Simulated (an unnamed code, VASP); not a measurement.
## InRu2: VASP beside the unnamed code

```xyz
6
Lattice="2.8035 -0.0357 -0.0032 0.0779 6.3682 -0.1542 0.0293 1.4326 5.5833" Properties=species:S:1:pos:R:3 pbc="T T T"
In    1.4477    3.5245    1.3173
In    1.4630    4.2407    4.1087
Ru    0.0289    1.8692    3.2411
Ru    0.0149    1.1530    0.4494
Ru    2.8818    5.8960    2.1849
Ru    2.8958    6.6121    4.9765
```

Change from the starting cell: the structure that the rattled cell fell into.

Alike in both runs: functional PBE; k mesh 6 × 4 × 4; occupations gaussian, width 0.1 eV; no spin polarisation.

The unnamed code relaxed the structure, and its values are those at the end. VASP's run is a single point on that final structure, the one shown.

```csv
,VASP,unnamed code
version,VASP 6.6.1,unnamed code
potentials or method,"VASP PAW PBE potentials, release 64 (In_d, Ru_pv), cutoff 520 eV","scalar-relativistic, plane waves, PAW"
valence electrons in the cell,82,90
```

```tsv
	VASP	unnamed code	unnamed code less VASP
gap on the k mesh at the Fermi level (eV)	none	none	-
pressure (GPa)	0.1	0.0	-0.07
rms of the force components (eV/Å)	0.001	0.004	+0.0021
```

A gap of «none» marks a metal or a gap that the smearing closes. VASP's potentials hold 82 valence electrons a cell and the unnamed code's 90, so a difference there can come from the potentials and not from the codes.

The k mesh is coarse, so the values compare programs but aren't converged.

Time and hardware:

|  | VASP | unnamed code |
| --- | --- | --- |
| wall time | not given | 108 s |
| run on | 1 core | 1 thread |
| processor | Intel Xeon Platinum 8488C (Sapphire Rapids) | Intel Xeon Platinum 8581C (Emerald Rapids) |
| launch command | `mpirun -np 1 vasp_std > vasp.out` | `dft run input.yaml --threads 1 --pin off --max-ram 2560MiB --backend cpu --events-out ev --progress --plain --runs-dir out` |

Each time is that of a single run on a host shared with other jobs, which can slow it. The unnamed code's time covers its whole relaxation, of 11 steps. The unnamed code was a development build. These times show the scale of the cost.
